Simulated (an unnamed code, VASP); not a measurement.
Two plane-wave programs on KI

```
K I
1.0
     4.29120    0.00000    0.00000
     0.00000    4.29120    0.00000
     0.00000    0.00000    4.22683
K I
1 1
Direct
  0.00000 0.00000 0.00000
  0.50000 0.50000 0.50000
```

Change from the starting cell: strain +0.000 along x and y, -0.015 along z, atoms carried along.

Alike in both runs: task single point; functional PBE; k mesh 6 × 6 × 6; occupations gaussian, width 0.05 eV; no spin polarisation.

```csv
,VASP,unnamed code
version,VASP 6.6.1,unnamed code
potentials or method,"VASP PAW PBE potentials, release 64 (K_sv, I)","scalar-relativistic, plane waves, PAW"
plane-wave cutoff (eV),520,420
valence electrons in the cell,16,26
```

The unnamed code gave:

```
gap on the k mesh at the Fermi level (eV)                     : 3.31
least direct gap on the mesh (eV)                             : 3.67
pressure (GPa)                                                : 0.7
traceless stress, the component that is largest in VASP (GPa) : 0.31
```

Question: Estimate VASP's values.

Answer: gap on the k mesh at the Fermi level (eV): 3.31; least direct gap on the mesh (eV): 3.66; pressure (GPa): 0.7; traceless stress, the component that is largest in VASP (GPa): 0.31.

The functional is the same, so the differences come from potentials, cutoffs and numerics. VASP's potentials hold 16 valence electrons a cell and the unnamed code's 26, so a difference there can come from the potentials and not from the codes.

Spin-orbit coupling is off throughout.

Run times:

|  | VASP | unnamed code |
| --- | --- | --- |
| wall time | not given | 3.3 s |
| run on | 1 core | 1 thread |
| processor | AMD EPYC 9R45 (Zen 5) | not recorded |
| launch command | `mpirun -np 1 vasp_std > vasp.out` | `dft run input.yaml --threads 1 --pin off --max-ram 1228MiB --backend cpu --events-out ev --progress --plain --runs-dir out` |

Each run was timed once on a shared host, so it is rough. A run may also have computed things that aren't shown. The unnamed code was a development build. These times show the scale of the cost.
